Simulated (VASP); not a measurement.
Here is a VASP 6.6.1 calculation.

File INCAR:

```
PREC = Accurate ; ENCUT = 520
EDIFF = 1E-6 ; ISMEAR = 0
SIGMA = 0.15 ; LREAL = False
LASPH = True ; NELM = 100
ALGO = Fast ; ISIF = 2
LWAVE = False ; LCHARG = False
GGA = PS ; NBANDS = 12
```

File KPOINTS:

```
Automatic mesh
0
Gamma
  18 18 18
```

Contents of POSCAR:

```
Tl
1.0
   -1.7469000000      1.7469000000      1.9410000000
    1.7469000000     -1.7469000000      1.9410000000
    1.7469000000      1.7469000000     -1.9410000000
Tl
1
Direct
    0.0000000000      0.0000000000      0.0000000000
```

Potentials or basis: VASP PAW PBE potentials, release 64 (Tl_d).

Launch:

```bash
$ cat potpaw_PBE.64/Tl_d/POTCAR > POTCAR
$ mpirun -np 1 vasp_std > vasp.out
```

Task: What does it give for the band gap on the k mesh?

Result: Zero (an odd number of electrons rules out a gap without spin polarisation).

Task: Estimate the pressure.

Result: 11.3 GPa.

Stress tensor (GPa, compression positive):
```
11.50  0.00  0.00
 0.00 11.50  0.00
 0.00  0.00 10.84
```

Caveat: the cell differs from its parent crystal (strain -0.1000 x Voigt [1, 1, 0, 0, 0, 0]); the cell stands under pressure; the PAW data sets were made with another functional, which shifts forces and pressure a little; spin-orbit coupling is left out, which moves the levels of the heavy elements.

Timing: the PBEsol single point behind this took 2.4 min (wall time) on one MPI rank of Intel Xeon 8259CL. The host was shared with other jobs, which can slow a run.
